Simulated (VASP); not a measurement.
Set up this calculation in VASP 6.6.1, as the native input.

```yaml
Task: single point
Functional: LDA
Potentials_or_basis: VASP PAW LDA potentials, release 64 (Ag, Pt)
Cutoff: 500 eV
k_mesh: 4 × 4 × 4
Occupations: methfessel-paxton, width 0.1 eV
Spin: no spin polarisation
Dipole_correction: no
Further_INCAR_settings: ALGO = Normal; EDIFF = 1e-06; NBANDS = 28
```

The structure of AgPt3 lies in POSCAR:

```
AgPt3
1.0
    4.8078941401      0.0000000000      0.0000000000
    0.0000000000      4.8078941401      0.0000000000
    0.0000000000      0.0000000000      4.8078941401
Ag Pt
1 3
Direct
    0.0000000000      0.0000000000      0.0000000000
    0.5000000000      0.0000000000      0.0000000000
    0.0000000000      0.0000000000      0.5000000000
    0.0000000000      0.5000000000      0.0000000000
```

The input as run:

INCAR

```
PREC = Accurate
ENCUT = 500
EDIFF = 1E-6
ISMEAR = 1
SIGMA = 0.1
LREAL = F
LASPH = T
NELM = 120
ALGO = Normal
ISIF = 2
LWAVE = F
LCHARG = F
NBANDS = 28
GGA_COMPAT = F
```

KPOINTS

```
Automatic mesh
0
Gamma
  4 4 4
```

Potentials or basis: VASP PAW LDA potentials, release 64 (Ag, Pt).

The run is started by

```bash
$ cat potpaw_LDA.64/Ag/POTCAR potpaw_LDA.64/Pt/POTCAR > POTCAR
$ mpirun -np 1 vasp_std > vasp.out
```

Results of the run:

```yaml
Pressure: 0.9 GPa
Band_gap_on_the_k_mesh: zero (an odd number of electrons rules out a gap without spin polarisation)
```

Caveat: spin-orbit coupling is left out, which moves the levels of the heavy elements.

It took 14 s on 1 thread of Intel Xeon 8481C (shared host), peak memory 0.18 GiB.
